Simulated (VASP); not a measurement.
Wanted: the native input for a VASP 6.6.1 run.

| Quantity | Value |
| --- | --- |
| Task | electric field gradients |
| Functional | PBE |
| Potentials or basis | VASP PAW PBE potentials, release 64 (Mg_sv, Ba_sv, Ti_sv, O) |
| Cutoff | 620 eV |
| k mesh | 3 × 3 × 3 |
| Occupations | fermi-dirac, width 0.01 eV |
| Spin | no spin polarisation |
| Dipole correction | no |
| Further INCAR settings | LREAL = Auto; ALGO = Normal; EDIFF = 1e-08; NBANDS = 96 |

The structure of Ba3MgTi4O12 (a cell with a defect) lies in POSCAR:

```
Ba3MgTi4O12
1.0
   -4.0060000000      4.0060000000      4.0060000000
    4.0060000000     -4.0060000000      4.0060000000
    4.0060000000      4.0060000000     -4.0060000000
Mg Ba Ti O
1 3 4 12
Direct
    0.5000000000      0.5000000000      0.5000000000
    0.0000000000      0.0000000000      0.5000000000
    0.0000000000      0.5000000000      0.0000000000
    0.5000000000      0.0000000000      0.0000000000
    0.0000000000      0.0000000000      0.0000000000
    0.5000000000      0.5000000000      0.0000000000
    0.5000000000      0.0000000000      0.5000000000
    0.0000000000      0.5000000000      0.5000000000
    0.0000000000      0.2500000000      0.2500000000
    0.5000000000      0.7500000000      0.2500000000
    0.5000000000      0.2500000000      0.7500000000
    0.0000000000      0.7500000000      0.7500000000
    0.2500000000      0.0000000000      0.2500000000
    0.7500000000      0.5000000000      0.2500000000
    0.7500000000      0.0000000000      0.7500000000
    0.2500000000      0.5000000000      0.7500000000
    0.2500000000      0.2500000000      0.0000000000
    0.7500000000      0.7500000000      0.0000000000
    0.7500000000      0.2500000000      0.5000000000
    0.2500000000      0.7500000000      0.5000000000
```

The input as run:

INCAR

```
SYSTEM = Ba3MgTi4O12
PREC = Accurate ; ENCUT = 620
EDIFF = 1E-8 ; ISMEAR = -1
SIGMA = 0.01 ; LREAL = Auto
LASPH = .True. ; NELM = 120
ALGO = Normal ; ISIF = 2
LWAVE = .False. ; LCHARG = .False.
GGA = PE ; LEFG = .True.
NBANDS = 96 ; GGA_COMPAT = .False.
```

KPOINTS

```
regular mesh
0
Gamma
  3 3 3
  0 0 0
```

Potentials or basis: VASP PAW PBE potentials, release 64 (Mg_sv, Ba_sv, Ti_sv, O).

The run is started by

```console
$ cat potpaw_PBE.64/Mg_sv/POTCAR potpaw_PBE.64/Ba_sv/POTCAR potpaw_PBE.64/Ti_sv/POTCAR potpaw_PBE.64/O/POTCAR > POTCAR
$ mpirun -np 1 vasp_std > vasp.out
```

Results of the run:

```
Pressure                                : -2.2 GPa
Largest force                           : 0.408 eV/Å
Band gap on the k mesh                  : 1.77 eV
Largest electric field gradient by atom : Mg +0.0; Ba -17.4; Ti +2.1; O -20.0 V/Å²
```

Caveat: without QUAD_EFG the Cq values of the log hold for a quadrupole moment of 1 mb, not for the nuclei; spin-orbit coupling is left out, which moves the levels of the heavy elements.

It took 23 min on 1 thread of AMD EPYC 7571, with other jobs on the host, peak memory 0.44 GiB.
